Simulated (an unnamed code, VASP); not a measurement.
Two plane-wave programs on TiSi

Contents of INCAR:

```
SYSTEM = TiSi
PREC = Accurate
ENCUT = 550
EDIFF = 1E-6
ISMEAR = 0
SIGMA = 0.15
LREAL = .False.
LASPH = .True.
NELM = 300
ALGO = All
ISIF = 2
LWAVE = .False.
LCHARG = .False.
GGA = PS
NBANDS = 42
GGA_COMPAT = .False.
ISEARCH = 1
KPAR = 4
```

Contents of KPOINTS:

```
regular mesh
0
Gamma
  10 6 8
  0 0 0
```

File POSCAR:

```
TiSi
1.0
    3.6007916910      0.0000000000      0.0000000000
    0.0000000000      7.5785650265      0.0000000000
    0.0000000000      0.0000000000      4.1428981957
Ti Si
4 4
Direct
    0.0000000000      0.5000000000      0.0507574453
    0.5000000000      0.5000000000      0.5507434941
    0.5000000000      0.0000000000      0.5507465114
    0.0000000000      0.0000000000      0.0507528485
    0.0000000000      0.7499993728      0.5507483867
    0.0000000000      0.2500006272      0.5507483867
    0.5000000000      0.2499997044      0.0507514636
    0.5000000000      0.7500002956      0.0507514636
```

Input for the unnamed code:

```yaml
crystal:
  lattice:
    - [3.6007916974, 0.0, 0.0]
    - [0.0, 7.5785649948, 0.0]
    - [0.0, 0.0, 4.1428982088]
  atoms:
    - { symbol: Ti, position: [0.0, 0.5, 0.0507574426] }
    - { symbol: Ti, position: [0.5, 0.5, 0.550743494] }
    - { symbol: Ti, position: [0.5, 0.0, 0.5507465113] }
    - { symbol: Ti, position: [0.0, 0.0, 0.0507528499] }
    - { symbol: Si, position: [0.0, 0.7499993725, 0.5507483873] }
    - { symbol: Si, position: [0.0, 0.2500006275, 0.5507483873] }
    - { symbol: Si, position: [0.5, 0.2499997041, 0.0507514639] }
    - { symbol: Si, position: [0.5, 0.7500002959, 0.0507514639] }
basis:
  ecutwfc: 420
kpoints:
  mp_grid: { grid: [10, 6, 8] }
hamiltonian:
  xc: pbesol
scf:
  occupations: { method: gaussian, width: 0.15 }
output:
  forces: true
  stress: true
  eigenvalues: true
  write_density: true
  write_potential: true
  elf: true
  volumetric_format: npy
```

Alike in both runs: task single point; functional PBEsol; k mesh 10 × 6 × 8; occupations gaussian, width 0.15 eV; no spin polarisation.

|  | VASP | unnamed code |
| --- | --- | --- |
| version | VASP 6.6.1 | unnamed code |
| potentials or method | VASP PAW PBE potentials, release 64 (Ti_sv, Si) | scalar-relativistic, plane waves, PAW |
| plane-wave cutoff (eV) | 550 | 420 |
| valence electrons in the cell | 64 | 64 |

The unnamed code gave:

| Property | Result |
| --- | --- |
| gap on the k mesh at the Fermi level (eV) | none |
| pressure (GPa) | 0.0 |
| traceless stress, the component that is largest in VASP (GPa) | -0.56 |

Question: What did VASP give for the same quantities?

Answer: gap on the k mesh at the Fermi level (eV): none; pressure (GPa): 0.1; traceless stress, the component that is largest in VASP (GPa): -0.64.

VASP's potentials were made for PBE, not for PBEsol. A gap of «none» marks a metal or a gap that the smearing closes. The unnamed code's warnings: structure snapped to symmetry.

Run times:

|  | unnamed code | VASP |
| --- | --- | --- |
| wall time | 20 s | not given |
| run on | 2 threads | 4 cores (one MPI rank each) |
| processor | Arm Neoverse V2 | Intel Xeon 6975P-C (Granite Rapids) |
| launch command | `dft run input.yaml --threads 2 --pin off --max-ram 5120MiB --backend cpu --events-out ev --progress --plain --runs-dir out` | `mpirun -np 4 vasp_std > vasp.out` |

Each run was timed once on a shared host, so it is rough. A run may also have computed things that aren't shown. The unnamed code was a development build. These times show the scale of the cost.
